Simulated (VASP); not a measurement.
# Ge (I4_1/amd) in VASP: notebook, part 2 of 2

VASP 6.6.1. The steps go on from the part before.

## Step 3: Single point, r2SCAN (strain +0.030 along x and y, +0.030 along z)

Input file POSCAR:

```
Ge
1.0
   -2.6517244106      2.6517244106      1.4393350225
    2.6517244106     -2.6517244106      1.4393350225
    2.6517244106      2.6517244106     -1.4393350225
Ge
2
Direct
    0.2500000000      0.7500000000      0.5000000000
    0.5000000000      0.5000000000      0.0000000000
```

Input file INCAR.step1:

```
SYSTEM = Ge
PREC     = Accurate       ! precision mode
ENCUT    = 520            ! plane-wave cutoff, eV
ISMEAR   = 0              ! smearing method
SIGMA    = 0.15           ! smearing width, eV
LREAL    = .FALSE.        ! projectors in reciprocal space
LASPH    = .TRUE.         ! aspherical terms in the spheres
NELM     = 60             ! most SCF steps
NBANDS   = 21             ! bands
GGA      = PE             ! functional
ALGO     = Normal         ! electronic algorithm
EDIFF    = 1E-4           ! SCF threshold, eV
LWAVE    = .TRUE.         ! write WAVECAR
LCHARG   = .FALSE.        ! write CHGCAR
```

Input file INCAR.step2:

```
SYSTEM = Ge
PREC     = Accurate       ! precision mode
ENCUT    = 520            ! plane-wave cutoff, eV
EDIFF    = 1E-6           ! SCF threshold, eV
ISMEAR   = 0              ! smearing method
SIGMA    = 0.15           ! smearing width, eV
LREAL    = .FALSE.        ! projectors in reciprocal space
LASPH    = .TRUE.         ! aspherical terms in the spheres
NELM     = 60             ! most SCF steps
ALGO     = Normal         ! electronic algorithm
ISIF     = 2              ! what is computed and relaxed
LWAVE    = .FALSE.        ! write WAVECAR
LCHARG   = .FALSE.        ! write CHGCAR
METAGGA  = R2SCAN         ! meta-GGA
LMIXTAU  = .TRUE.       
NBANDS   = 21             ! bands
ISTART   = 1
```

Input file KPOINTS:

```
Automatic mesh
0
G
  20 20 20
  0 0 0
```

Potentials or basis: VASP PAW PBE potentials, release 64 (Ge_d).

Run with:

```console
$ cat potpaw_PBE.64/Ge_d/POTCAR > POTCAR
$ cp INCAR.step1 INCAR
$ mpirun -np 1 vasp_std > vasp.out
$ cp INCAR.step2 INCAR
$ mpirun -np 1 vasp_std > vasp.out
```

OUTCAR:

```text
SYSTEM = Ge
   PREC = Accurate
   ENCUT = 520
   EDIFF = 1E-6
   ISMEAR = 0
   LREAL = .FALSE.
   LASPH = .TRUE.
   NELM = 60
   ISIF = 2
   METAGGA = R2SCAN
   ISTART = 1

 ion  position               nearest neighbor table
   1  0.250  0.750  0.500-   2 2.75   2 2.75   2 2.75   2 2.75
   2  0.500  0.500  0.000-   1 2.75   1 2.75   1 2.75   1 2.75

  LATTYP: Found a body centered tetragonal cell.
 ALAT       =     5.3034488212
 C/A-ratio  =     0.5427920853

  Lattice vectors:

 A1 = (  -2.6517244106,   2.6517244106,   1.4393350225)
 A2 = (   2.6517244106,  -2.6517244106,   1.4393350225)
 A3 = (   2.6517244106,   2.6517244106,  -1.4393350225)

Analysis of symmetry for initial positions (statically):
=====================================================================
 Subroutine PRICEL returns:
 Original cell was already a primitive cell.

 Routine SETGRP: Setting up the symmetry group for a
 body centered tetragonal supercell.

 Subroutine GETGRP returns: Found 16 space group operations
 (whereof  8 operations were pure point group operations)
[... 163 lines left out ...]
  free energy    TOTEN  =       -26.97273361 eV

  energy without entropy =      -26.96429605  energy(sigma->0) =      -26.96851483

 E-fermi :   5.7075     XC(G=0): -11.8714

 val. band max:        5.6926058999   @ k =  -0.3500  -0.4500   0.3500
 cond. band min:       5.7107315869   @ k =  -0.2500  -0.4000   0.0500
 fundamental gap:      0.0181256870
 Fermi energy:         5.7074634055

 k-point     1 :       0.0000    0.0000    0.0000
  band No.  band energies     occupation
      1     -19.6815      2.00000
      2     -19.6484      2.00000
      3     -19.6208      2.00000
      4     -19.6136      2.00000
      5     -19.5328      2.00000
      6     -19.5328      2.00000
[... 565 lines left out ...]
     20      14.8744      0.00000
     21      16.9229      0.00000

 [... further k-points ...]

------------------------ aborting loop because EDIFF is reached ----------------------------------------

  FORCE on cell =-STRESS in cart. coord.  units (eV):
  Direction    XX          YY          ZZ          XY          YZ          ZX
  --------------------------------------------------------------------------------------
  -------------------------------------------------------------------------------------
  Total       -1.4262457     -1.4262457     -1.1525029      0.0000000      0.0000000      0.0000000
  in kB      -56.4451048    -56.4451048    -45.6114589      0.0000000      0.0000000      0.0000000
  external PRESSURE =     -52.8338895 kB  Pullay stress =       0.0000000 kB

 VOLUME and BASIS-vectors are now :
 -----------------------------------------------------------------------------
  energy-cutoff  :      520.00
  volume of cell :       40.48
      direct lattice vectors                 reciprocal lattice vectors
    -2.651724411  2.651724411  1.439335022     0.000000000  0.188556548  0.347382640
     2.651724411 -2.651724411  1.439335022     0.188556548  0.000000000  0.347382640
     2.651724411  2.651724411 -1.439335022     0.188556548  0.188556548  0.000000000

 POSITION                                       TOTAL-FORCE (eV/Angst)
 -----------------------------------------------------------------------------------
      2.65172      0.00000      0.71967        -0.000000     -0.000000      0.000000
      0.00000      0.00000      1.43934         0.000000      0.000000     -0.000000
 -----------------------------------------------------------------------------------
    total drift:                                0.000000     -0.000000      0.000000

  FREE ENERGIE OF THE ION-ELECTRON SYSTEM (eV)
  ---------------------------------------------------
  free  energy   TOTEN  =       -26.9727336145 eV

  energy  without entropy=      -26.9642960528  energy(sigma->0) =      -26.96851483
```

OUTCAR.step1:

```text
SYSTEM = Ge
   PREC = Accurate
   ENCUT = 520
   ISMEAR = 0
   LREAL = .FALSE.
   LASPH = .TRUE.
[... 801 lines left out ...]
      2.65172      0.00000      0.71967        -0.000000      0.000000      0.000000
      0.00000      0.00000      1.43934         0.000000     -0.000000     -0.000000
 -----------------------------------------------------------------------------------
    total drift:                                0.000000     -0.000000      0.000000

  FREE ENERGIE OF THE ION-ELECTRON SYSTEM (eV)
  ---------------------------------------------------
  free  energy   TOTEN  =        -8.5617845836 eV

  energy  without entropy=       -8.5524347995  energy(sigma->0) =       -8.55710969
```

OSZICAR.step1:

```text
N       E                     dE             d eps       ncg     rms          rms(c)
DAV:   1     0.181018143252E+03    0.18102E+03   -0.14261E+04 30464   0.375E+03
DAV:   2     0.166212664645E+02   -0.16440E+03   -0.15956E+03 27057   0.606E+02
DAV:   3    -0.783189009442E+01   -0.24453E+02   -0.24250E+02 30742   0.135E+02
DAV:   4    -0.856334493038E+01   -0.73145E+00   -0.73101E+00 29995   0.271E+01
DAV:   5    -0.857469653634E+01   -0.11352E-01   -0.11351E-01 30634   0.379E+00    0.181E+00
DAV:   6    -0.856491833114E+01    0.97782E-02   -0.18612E-02 36332   0.218E+00    0.103E+00
DAV:   7    -0.856188716734E+01    0.30312E-02   -0.12700E-02 36360   0.160E+00    0.108E-01
DAV:   8    -0.856177946799E+01    0.10770E-03   -0.18582E-03 32684   0.751E-01    0.375E-02
DAV:   9    -0.856178458358E+01   -0.51156E-05   -0.40554E-05 19756   0.921E-02
   1 F= -.85617846E+01 E0= -.85571097E+01  d E =-.934978E-02
```

Wall time 40 min (1 thread of Intel Xeon Platinum 8259CL at 2.50GHz (Skylake/Cascade Lake), shared host); peak memory 0.51 GiB.

Results:

* Free energy: -26.9727 eV
* Pressure: -5.3 GPa
* Band gap on the k mesh: zero (bands 14 and 15 overlap by 4.87 eV)

Levels at points of the mesh, in eV from the Fermi level:
```csv
k point,band 11,band 12,band 13,band 14,band 15,band 16,band 17,band 18
"(0.00, 0.00, 0.00)",-13.15,-4.41,-2.26,-2.26,3.97,7.38,7.38,7.89
"(0.50, 0.00, 0.00)",-8.16,-6.30,-2.72,-1.95,-1.28,2.95,3.48,5.37
"(0.50, 0.50, 0.00)",-10.49,-10.49,0.62,0.62,1.97,1.97,7.45,7.45
"(0.50, 0.50, 0.50)",-8.99,-8.99,-5.55,-5.55,6.15,6.15,10.59,10.59
```

Caveat: the cell differs from its parent crystal (strain +0.030 along x and y, +0.030 along z); the cell stands under tension; the PAW data sets were made with another functional, which shifts forces and pressure a little.
